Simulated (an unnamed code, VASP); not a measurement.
One calculation of SiC, two programs

The input POSCAR:

```
SiC
1.0
    0.0000000000      2.1544346900      2.1544346900
    2.1544346900      0.0000000000      2.1544346900
    2.1544346900      2.1544346900      0.0000000000
Si C
1 1
Direct
    0.0000000000      0.0000000000      0.0000000000
    0.5000000000      0.5000000000      0.5000000000
```

Contents of INCAR.step1:

```
SYSTEM = SiC
PREC = Accurate
ENCUT = 660
ISMEAR = -1
SIGMA = 0.1
LREAL = .FALSE.
LASPH = .TRUE.
NELM = 120
GGA = PE
ALGO = Normal
EDIFF = 1E-5
LWAVE = .TRUE.
LCHARG = .FALSE.
GGA_COMPAT = .FALSE.
IBRION = 2
ISIF = 3
EDIFFG = -0.005
NELMIN = 4
NSW = 100
```

The input INCAR.step2:

```
SYSTEM = SiC
PREC = Accurate
ENCUT = 660
EDIFF = 1E-7
ISMEAR = -1
SIGMA = 0.1
LREAL = .FALSE.
LASPH = .TRUE.
NELM = 120
ALGO = Normal
ISIF = 3
LWAVE = .FALSE.
LCHARG = .FALSE.
METAGGA = R2SCAN
LMIXTAU = .TRUE.
IBRION = 2
NSW = 60
EDIFFG = -0.005
ISTART = 1
GGA_COMPAT = .FALSE.
NELMIN = 4
```

File KPOINTS:

```
regular mesh
0
G
  17 17 17
  0 0 0
```

Input for the unnamed code:

```yaml
crystal:
  lattice:
    - [0.0, 2.15443469, 2.15443469]
    - [2.15443469, 0.0, 2.15443469]
    - [2.15443469, 2.15443469, 0.0]
  atoms:
    - { symbol: Si, position: [0.0, 0.0, 0.0] }
    - { symbol: C, position: [0.5, 0.5, 0.5] }
kpoints:
  mp_grid: { grid: [17, 17, 17] }
scf:
  occupations: { method: fermi_dirac, width: 0.1 }
hamiltonian:
  xc: r2scan
  pseudopotentials: { kind: paw }
output:
  forces: true
  stress: true
relax:
  f_tol: 0.005
  max_steps: 40
  cell: {}
```

Alike in both runs: task relaxation of cell and atoms; functional r2SCAN; k mesh 17 × 17 × 17; occupations fermi-dirac, width 0.1 eV; no spin polarisation.

```csv
,VASP,unnamed code
version,VASP 6.6.1,unnamed code
potentials or method,"VASP PAW PBE potentials, release 64 (Si, C)","PAW with the unnamed code's default frozen-core files, scalar-relativistic"
plane-wave cutoff (eV),660,500
valence electrons in the cell,8,8
```

|  | VASP | unnamed code | unnamed code less VASP |
| --- | --- | --- | --- |
| relaxed volume (Å³/atom) | 8.17 | 8.17 | -0.003 |
| relaxed cell length with the largest relative difference (Å) | 2.849 | 2.848 | -0.0003 |

VASP's potentials were made for PBE, not for r2SCAN.

Noted on VASP's run: the volume moved by over 15 %.

How long it took:

- unnamed code: 17 s of wall time on 1 thread of an Intel Xeon Platinum 8375C (Ice Lake), started by `dft run input.yaml --threads 1 --pin off --max-ram 2048MiB --backend cpu --events-out ev --progress --plain --runs-dir out`.

Each time is that of a single run on a shared host, so it is rough. The unnamed code's time covers its whole relaxation, of 6 steps. The unnamed code was a development build. These times show the scale of the cost.
